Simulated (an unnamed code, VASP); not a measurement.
**One calculation of MgGa2S5, two programs**

The input INCAR:

```
SYSTEM = MgGa2S5
PREC = Accurate
ENCUT = 600
EDIFF = 1E-7
ISMEAR = 0
SIGMA = 0.1
LREAL = .False.
LASPH = .True.
NELM = 80
ALGO = Normal
ISIF = 3
LWAVE = .False.
LCHARG = .False.
GGA = PE
IBRION = 2
NSW = 90
EDIFFG = -0.04
```

Contents of KPOINTS:

```
Automatic mesh
0
Gamma
  3 3 4
  0 0 0
```

Contents of POSCAR:

```
MgGa2S5
1.0
    7.0113874900      0.0000000000      0.0000000000
   -3.5056937500      6.0720396800      0.0000000000
    0.0000000000      0.0000000000      4.0513395600
Mg Ga S
1 2 5
Direct
    0.0000000000      0.0000000000      0.0000000000
    0.3333333300      0.6666666700      0.5000000000
    0.6666666700      0.3333333300      0.5000000000
    0.3333333300      0.6666666700      0.0000000000
    0.0000000000      0.5000000000      0.5000000000
    0.5000000000      0.5000000000      0.5000000000
    0.5000000000      0.0000000000      0.5000000000
    0.6666666700      0.3333333300      0.0000000000
```

Input for the unnamed code:

```yaml
crystal:
  lattice:
    - [7.01138749, 0.0, 0.0]
    - [-3.50569375, 6.07203968, 0.0]
    - [0.0, 0.0, 4.05133956]
  atoms:
    - { symbol: Mg, position: [0.0, 0.0, 0.0] }
    - { symbol: Ga, position: [0.33333333, 0.66666667, 0.5] }
    - { symbol: Ga, position: [0.66666667, 0.33333333, 0.5] }
    - { symbol: S, position: [0.33333333, 0.66666667, 0.0] }
    - { symbol: S, position: [0.0, 0.5, 0.5] }
    - { symbol: S, position: [0.5, 0.5, 0.5] }
    - { symbol: S, position: [0.5, 0.0, 0.5] }
    - { symbol: S, position: [0.66666667, 0.33333333, 0.0] }
basis:
  ecutwfc: 420
kpoints:
  mp_grid: { grid: [3, 3, 4] }
hamiltonian:
  xc: pbe
scf:
  occupations: { method: gaussian, width: 0.1 }
  lower_state_search: "off"
output:
  forces: true
  stress: true
  eigenvalues: true
relax:
  adjacent_minimum: "off"
  f_tol: 0.04
  max_steps: 70
  cell: { stress_tol: 0.4 }
```

Alike in both runs: task relaxation of cell and atoms; functional PBE; k mesh 3 × 3 × 4; occupations gaussian, width 0.1 eV; no spin polarisation.

```csv
,VASP,unnamed code
version,VASP 6.6.1,unnamed code
potentials or method,"VASP PAW PBE potentials, release 64 (Mg, Ga_d, S), cutoff 600 eV","scalar-relativistic, plane waves, PAW"
valence electrons in the cell,58,66
```

```tsv
	VASP	unnamed code	unnamed code less VASP
gap on the k mesh at the Fermi level, each at its own relaxed structure (eV)	none	none	-
relaxed volume (Å³/atom)	32.37	32.37	+0.004
relaxed length of the cell vector where the two differ most in proportion (Å)	7.926	7.926	+0.0005
```

A gap of «none» marks a metal or a gap that the smearing closes. VASP's potentials hold 58 valence electrons a cell and the unnamed code's 66, so a difference there can come from the potentials and not from the codes.

The k mesh is coarse, so the values compare programs but aren't converged. Noted on VASP's run: the volume moved by over 15 %.

Cost of the runs:

|  | unnamed code | VASP |
| --- | --- | --- |
| wall time | 38 s | not given |
| run on | 1 thread | 1 core |
| processor | Arm Neoverse V2 | Intel Xeon Platinum 8488C (Sapphire Rapids) |
| launch command | `dft run input.yaml --threads 1 --pin off --max-ram 2560MiB --backend cpu --events-out ev --progress --plain --runs-dir out` | `mpirun -np 1 vasp_std > vasp.out` |

Each time is that of a single run on a shared host, so it is rough. The unnamed code's time covers its whole relaxation, of 8 steps. The unnamed code was a development build. These times show the scale of the cost.
